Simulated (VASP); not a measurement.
# Y (P6_3/mmc) in VASP: single point with LDA

Aim: the single point of Y with LDA.

All numbers are computed with VASP 6.6.1; they aren't measurements. Logs are shortened: lines on timing, memory, paths and dates and some standing lists are left out, and cuts for length are marked.

## 1. The cell of the first run

It takes space group P6_3/mmc (No. 194, hexagonal). Conventional cell: a = 3.651 Å, b = 3.651 Å, c = 5.747 Å, α = 90.00°, β = 90.00°, γ = 120.00°. Y (site symmetry -6m2) has 12 Y at 3.56 to 3.65 Å within 4.7 Å.

## 2. Single point, LDA

The input, INCAR:

```
PREC = Accurate
ENCUT = 500
EDIFF = 1E-6
ISMEAR = 0
SIGMA = 0.15
LREAL = F
LASPH = T
NELM = 120
ALGO = Normal
ISIF = 2
LWAVE = F
LCHARG = F
NBANDS = 18
GGA_COMPAT = F
```

The input, KPOINTS:

```
regular mesh
0
Gamma
  15 15 8
```

The input, POSCAR:

```
Y
1.0
    3.6514992371      0.0000000000      0.0000000000
   -1.8257496185      3.1622911012      0.0000000000
    0.0000000000      0.0000000000      5.7474000000
Y
2
Direct
    0.3333333333      0.6666666667      0.2500000000
    0.6666666667      0.3333333333      0.7500000000
```

Potentials or basis: VASP PAW LDA potentials, release 64 (Y_sv).

On the command line:

```sh
$ cat potpaw_LDA.64/Y_sv/POTCAR > POTCAR
$ mpirun -np 1 vasp_std > vasp.out
```

OUTCAR:

```text
PREC = Accurate
   ENCUT = 500
   EDIFF = 1E-6
   ISMEAR = 0
   LREAL = F
   LASPH = T
   NELM = 120
   ISIF = 2

 ion  position               nearest neighbor table
   1  0.333  0.667  0.250-   2 3.56   2 3.56   2 3.56   2 3.56   2 3.56   2 3.56
   2  0.667  0.333  0.750-   1 3.56   1 3.56   1 3.56   1 3.56   1 3.56   1 3.56

  LATTYP: Found a hexagonal cell.
 ALAT       =     3.6514992371
 C/A-ratio  =     1.5739836234

  Lattice vectors:

 A1 = (   3.6514992371,   0.0000000000,   0.0000000000)
 A2 = (  -1.8257496185,   3.1622911012,   0.0000000000)
 A3 = (   0.0000000000,   0.0000000000,   5.7474000000)

Analysis of symmetry for initial positions (statically):
=====================================================================
 Subroutine PRICEL returns:
 Original cell was already a primitive cell.

 Routine SETGRP: Setting up the symmetry group for a
 hexagonal supercell.

 Subroutine GETGRP returns: Found 24 space group operations
 (whereof 12 operations were pure point group operations)
 out of a pool of 24 trial point group operations.

The static configuration has the point symmetry D_3d.
 The point group associated with its full space group is D_6h.

Analysis of symmetry for dynamics (positions and initial velocities):
=====================================================================
 Subroutine PRICEL returns:
 Original cell was already a primitive cell.

 Routine SETGRP: Setting up the symmetry group for a
 hexagonal supercell.

 Subroutine GETGRP returns: Found 24 space group operations
 (whereof 12 operations were pure point group operations)
 out of a pool of 24 trial point group operations.

The dynamic configuration has the point symmetry D_3d.
 The point group associated with its full space group is D_6h.

 Subroutine INISYM returns: Found 24 space group operations
 (whereof 12 operations are pure point group operations),
 and found     1 'primitive' translations

----------------------------------------------------------------------------------------

                                     Primitive cell

  volume of cell :      66.3658

  direct lattice vectors                    reciprocal lattice vectors
     3.651499237  0.000000000  0.000000000     0.273860115  0.158113211  0.000000000
    -1.825749618  3.162291101  0.000000000     0.000000000  0.316226422  0.000000000
     0.000000000  0.000000000  5.747400000     0.000000000  0.000000000  0.173991718

  length of vectors
     3.651499237  3.651499237  5.747400000     0.316226422  0.316226422  0.173991718

  position of ions in fractional coordinates (direct lattice)
     0.333333333  0.666666667  0.250000000
     0.666666667  0.333333333  0.750000000

  ion indices of the primitive-cell ions
   primitive index   ion index
                 1           1
                 2           2

----------------------------------------------------------------------------------------

 KPOINTS: regular mesh

Automatic generation of k-mesh.
 Grid dimensions read from file:
 generate k-points for:   15   15    8

 Generating k-lattice:

  Cartesian coordinates                     Fractional coordinates (reciprocal lattice)
     0.018257341  0.010540881  0.000000000     0.066666667  0.000000000  0.000000000
     0.000000000  0.021081761  0.000000000     0.000000000  0.066666667  0.000000000
     0.000000000  0.000000000  0.021748965     0.000000000  0.000000000  0.125000000

  Length of vectors
     0.021081761  0.021081761  0.021748965

  Shift w.r.t. Gamma in fractional coordinates (k-lattice)
     0.000000000  0.000000000  0.000000000

 Subroutine IBZKPT returns following result:
 ===========================================

 Found    135 irreducible k-points:

 Following reciprocal coordinates:
            Coordinates               Weight
  0.000000  0.000000  0.000000      1.000000
  0.066667  0.000000  0.000000      6.000000
  0.133333  0.000000  0.000000      6.000000
  0.200000 -0.000000  0.000000      6.000000
  0.266667  0.000000  0.000000      6.000000
  0.333333  0.000000  0.000000      6.000000
[... 16 lines left out ...]
  0.333333  0.200000  0.000000     12.000000
  0.400000  0.200000  0.000000      6.000000
 [... further k-points ...]
   k-points           NKPTS =    135   k-points in BZ     NKDIM =    135   number of bands    NBANDS=     18
   number of dos      NEDOS =    301   number of ions     NIONS =      2
   total plane-waves  NPLWV =  32928
   dimension x,y,z NGX =    28 NGY =   28 NGZ =   42
   dimension x,y,z NGXF=    56 NGYF=   56 NGZF=   84
   ions per type =               2
   NGX,Y,Z   is equivalent  to a cutoff of  12.75, 12.75, 12.15 a.u.
   NGXF,Y,Z  is equivalent  to a cutoff of  25.50, 25.50, 24.30 a.u.
 SYSTEM =  unknown system
   PREC   = accura    normal or accurate (medium, high low for compatibility)
   ISTART =      0    job   : 0-new  1-cont  2-samecut
   ICHARG =      2    charge: 1-file 2-atom 10-const
   ISPIN  =      1    spin polarized calculation?
   LNONCOLLINEAR =      F non collinear calculations
   LSORBIT =      F    spin-orbit coupling
   LASPH  =      T    aspherical Exc in radial PAW
   ENCUT  =  500.0 eV  36.75 Ry    6.06 a.u.   6.66  6.66 10.48*2*pi/ulx,y,z
   NELM   =    120;   NELMIN=  2; NELMDL= -5     # of ELM steps
   EDIFF  = 0.1E-05   stopping-criterion for ELM
   LREAL  =      F    real-space projection
   EDIFFG = 0.1E-04   stopping-criterion for IOM
   NSW    =      0    number of steps for IOM
   IBRION =     -1    ionic relax: 0-MD 1-quasi-New 2-CG
   NFREE  =      0    steps in history (QN), initial steepest desc. (CG)
   ISIF   =      2    stress and relaxation
   ISYM   =      2    0-nonsym 1-usesym 2-fastsym
   POTIM  = 0.5000    time-step for ionic-motion
   TEBEG  =    0.0;   TEEND  =   0.0 temperature during run
   PSTRESS=    0.0 pullay stress
   NELECT =      22.0000    total number of electrons
   NUPDOWN=      -1.0000    fix difference up-down
   EMIN   =  10.00;   EMAX   =-10.00  energy-range for DOS
   EFERMI =   0.00;   METHOD = LEGACY
   ISMEAR =     0;   SIGMA  =   0.15  broadening in eV -4-tet -1-fermi 0-gaus
   EFERMI_NEDOS =   21; number of points for ismear=-14 and -15
   IALGO  =     38    algorithm
   IMIX   =      4    mixing-type and parameters
     AMIX     =   0.40;   BMIX     =  1.00
     AMIX_MAG =   1.60;   BMIX_MAG =  1.00
  volume/ion in A,a.u.               =      33.18       223.93
  Fermi-wavevector in a.u.,A,eV,Ry     =   1.133011  2.141081 17.465997  1.283715
  Thomas-Fermi vector in A             =   2.269713
   LORBIT       =      0    0 simple, 1 ext, 2 COOP (PROOUT), +10 PAW based schemes
   GGA     = CA    functional components
   LHFCALC =     F    Hartree Fock is set to
   AEXX    =    0.0000 exact exchange contribution
   IVDW    =     0    specifies the selected vdW correction
   LEPSILON=     F    determine dielectric tensor
   LRPA    =     F    only Hartree local field effects (RPA)
 non-spin polarized calculation
 Gauss-broadening in eV      SIGMA  =   0.15
  energy-cutoff  :      500.00
  volume of cell :       66.37
 maximum number of plane-waves:      1713
 NGX is ok and might be reduce to    28

 number of electron      22.0000000 magnetization

 Free energy of the ion-electron system (eV)
  ---------------------------------------------------
  ext. energy  EPLUGINS =         0.00000000
  ---------------------------------------------------
  free energy    TOTEN  =       -13.82242387 eV

  energy without entropy =      -13.77660701  energy(sigma->0) =      -13.79951544

 E-fermi :   2.7784     XC(G=0):  -9.6019

 val. band max:        2.7769965764   @ k =   0.2667   0.1333   0.1250
 cond. band min:       2.7839788129   @ k =   0.2000  -0.0000   0.2500
 fundamental gap:      0.0069822365
 Fermi energy:         2.7784117125

 k-point     1 :       0.0000    0.0000    0.0000
  band No.  band energies     occupation
      1     -39.7029      2.00000
      2     -39.6316      2.00000
      3     -20.0942      2.00000
      4     -19.6275      2.00000
      5     -19.6275      2.00000
      6     -19.5404      2.00000
[... 10 lines left out ...]
     17       5.4877      0.00000
     18       5.4877      0.00000

 k-point     2 :       0.0667    0.0000    0.0000
  band No.  band energies     occupation
      1     -39.7007      2.00000
      2     -39.6308      2.00000
      3     -20.0864      2.00000
      4     -19.6435      2.00000
      5     -19.6329      2.00000
      6     -19.5573      2.00000
[... 10 lines left out ...]
     17       5.3589      0.00000
     18       5.3977      0.00000

 k-point     3 :       0.1333    0.0000    0.0000
  band No.  band energies     occupation
      1     -39.6944      2.00000
      2     -39.6286      2.00000
      3     -20.0637      2.00000
      4     -19.6889      2.00000
      5     -19.6481      2.00000
      6     -19.6045      2.00000
[... 10 lines left out ...]
     17       5.2128      0.00000
     18       5.3719      0.00000

 k-point     4 :       0.2000   -0.0000    0.0000
  band No.  band energies     occupation
      1     -39.6849      2.00000
      2     -39.6255      2.00000
      3     -20.0280      2.00000
      4     -19.7561      2.00000
      5     -19.6721      2.00000
      6     -19.6696      2.00000
[... 375 lines left out ...]
      4     -19.8720      2.00000
      5     -19.8710      2.00000
      6     -19.7524      2.00000
[... 10 lines left out ...]
     17       7.1605      0.00000
     18       7.8298      0.00000

 k-point    23 :       0.3333    0.2000    0.0000
  band No.  band energies     occupation
      1     -39.6405      2.00000
      2     -39.6213      2.00000
      3     -19.9510      2.00000
      4     -19.8708      2.00000
      5     -19.8286      2.00000
      6     -19.7897      2.00000
[... 10 lines left out ...]
     17       7.4445      0.00000
     18       7.8102      0.00000

 k-point    24 :       0.4000    0.2000    0.0000
  band No.  band energies     occupation
      1     -39.6369      2.00000
      2     -39.6224      2.00000
      3     -19.9629      2.00000
      4     -19.8658      2.00000
      5     -19.8081      2.00000
      6     -19.8076      2.00000
[... 10 lines left out ...]
     17       7.5753      0.00000
     18       7.8068      0.00000

 [... further k-points ...]

------------------------ aborting loop because EDIFF is reached ----------------------------------------

  FORCE on cell =-STRESS in cart. coord.  units (eV):
  Direction    XX          YY          ZZ          XY          YZ          ZX
  --------------------------------------------------------------------------------------
  -------------------------------------------------------------------------------------
  Total       -1.5813266     -1.5813266     -1.8854308     -0.0000000      0.0000000      0.0000000
  in kB      -38.1757587    -38.1757587    -45.5173214     -0.0000000      0.0000000      0.0000000
  external PRESSURE =     -40.6229463 kB  Pullay stress =       0.0000000 kB

 VOLUME and BASIS-vectors are now :
 -----------------------------------------------------------------------------
  energy-cutoff  :      500.00
  volume of cell :       66.37
      direct lattice vectors                 reciprocal lattice vectors
     3.651499237  0.000000000  0.000000000     0.273860115  0.158113211  0.000000000
    -1.825749618  3.162291101  0.000000000     0.000000000  0.316226422  0.000000000
     0.000000000  0.000000000  5.747400000     0.000000000  0.000000000  0.173991718

 POSITION                                       TOTAL-FORCE (eV/Angst)
 -----------------------------------------------------------------------------------
     -0.00000      2.10819      1.43685        -0.000000      0.000000      0.000000
      1.82575      1.05410      4.31055         0.000000     -0.000000      0.000000
 -----------------------------------------------------------------------------------
    total drift:                                0.000000     -0.000000      0.000000

  FREE ENERGIE OF THE ION-ELECTRON SYSTEM (eV)
  ---------------------------------------------------
  free  energy   TOTEN  =       -13.8224238670 eV

  energy  without entropy=      -13.7766070123  energy(sigma->0) =      -13.79951544
```

Wall time 2.4 min (1 thread of Intel Xeon (Emerald Rapids), shared host); peak memory 0.26 GiB.

What came out:

```
Free energy            : -13.8224 eV
Pressure               : -4.1 GPa
Band gap on the k mesh : zero (bands 11 and 12 overlap by 1.35 eV)
```

Caveat: the cell stands under tension.
